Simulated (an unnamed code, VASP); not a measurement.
**MnSi in VASP and in the unnamed code**

Contents of POSCAR:

```
MnSi
1.0
    2.9874314600      0.0000000000      0.0000000000
    0.0000000000      2.9874314600      0.0000000000
    0.0000000000      0.0000000000      2.9874314600
Mn Si
1 1
Direct
    0.5000000000      0.5000000000      0.5000000000
    0.0000000000      0.0000000000      0.0000000000
```

File INCAR.step1:

```
ALGO = Normal
EDIFF = 1E-5
ENCUT = 600
GGA = PE
ISMEAR = -1
ISPIN = 2
KPAR = 4
LASPH = T
LCHARG = F
LMAXMIX = 4
LORBIT = 11
LREAL = F
LWAVE = T
MAGMOM = 4 0
NBANDS = 20
NELM = 150
PREC = Accurate
SIGMA = 0.05
```

INCAR.step2

```
ALGO = Normal
EDIFF = 1E-6
EDIFFG = -0.01
ENCUT = 600
GGA = PE
HFSCREEN = 0.2079
IBRION = 2
ISIF = 3
ISMEAR = -1
ISPIN = 2
ISTART = 1
KPAR = 4
LASPH = T
LCHARG = F
LHFCALC = T
LMAXMIX = 4
LORBIT = 11
LREAL = F
LWAVE = F
MAGMOM = 4 0
NELM = 150
NSW = 60
PREC = Accurate
PRECFOCK = Normal
SIGMA = 0.05
```

The input KPOINTS:

```
k-points
0
Gamma
  5 5 5
```

input

```
crystal:
  lattice:
    - [2.98743146, 0.0, 0.0]
    - [0.0, 2.98743146, 0.0]
    - [0.0, 0.0, 2.98743146]
  atoms:
    - { symbol: Mn, position: [0.5, 0.5, 0.5], spin: 4.0 }
    - { symbol: Si, position: [0.0, 0.0, 0.0] }
hamiltonian:
  xc: hse06
  pseudopotentials: { kind: paw }
magnetization:
  spin_polarized: true
kpoints:
  mp_grid: { grid: [5, 5, 5] }
scf:
  occupations: { method: fermi_dirac, width: 0.05 }
output:
  forces: true
  stress: true
  eigenvalues: true
relax:
  f_tol: 0.01
  max_steps: 40
  cell: { stress_tol: 0.05 }
```

Alike in both runs: task relaxation of cell and atoms; functional HSE06; k mesh 5 × 5 × 5; occupations fermi-dirac, width 0.05 eV; collinear spin.

|  | VASP | unnamed code |
| --- | --- | --- |
| version | VASP 6.6.1 | unnamed code |
| potentials or method | VASP PAW PBE potentials, release 64 (Mn_pv, Si) | unnamed-code PAW |
| plane-wave cutoff (eV) | 600 | 420 |
| valence electrons in the cell | 17 | 19 |

The unnamed code gave:

- gap on the k mesh at the Fermi level, each at its own relaxed structure (eV): none
- net moment per atom (μB): 1.94
- size of the moment on the site where the two differ most (μB): 0.14
- relaxed volume (Å³/atom): 15.18
- relaxed length of the cell vector where the two differ most in proportion (Å): 3.120

Task: Estimate VASP's values.

Result: gap on the k mesh at the Fermi level, each at its own relaxed structure (eV): none; net moment per atom (μB): 1.94; size of the moment on the site where the two differ most (μB): 0.09; relaxed volume (Å³/atom): 15.18; relaxed length of the cell vector where the two differ most in proportion (Å): 3.120.

Site moments also hang on the region over which each program counts them. A gap of «none» marks a metal or a gap that the smearing closes. VASP's potentials hold 17 valence electrons a cell and the unnamed code's 19, so a difference there can come from the potentials and not from the codes.

The k mesh is coarse, so the values compare programs but aren't converged. Noted on the unnamed code's run: the magnetic or orbital state may not be the lowest; the plane-wave basis is chosen anew once the cell has moved, so the energies of steps on either side of that aren't comparable.

Run times:

|  | VASP | unnamed code |
| --- | --- | --- |
| wall time | not given | 178 s |
| run on | 4 cores (one MPI rank each) | 2 threads |
| processor | virtual AMD Turin | AMD EPYC 7R13 (Zen 3) |
| GPUs | none | 1 NVIDIA H100 GPU |
| launch command | `mpirun -np 4 vasp_std > vasp.out` | not recorded |

Each run was timed once on a host shared with other jobs, which can slow it. The unnamed code's time covers its whole relaxation, of 8 steps. The unnamed code was a development build.
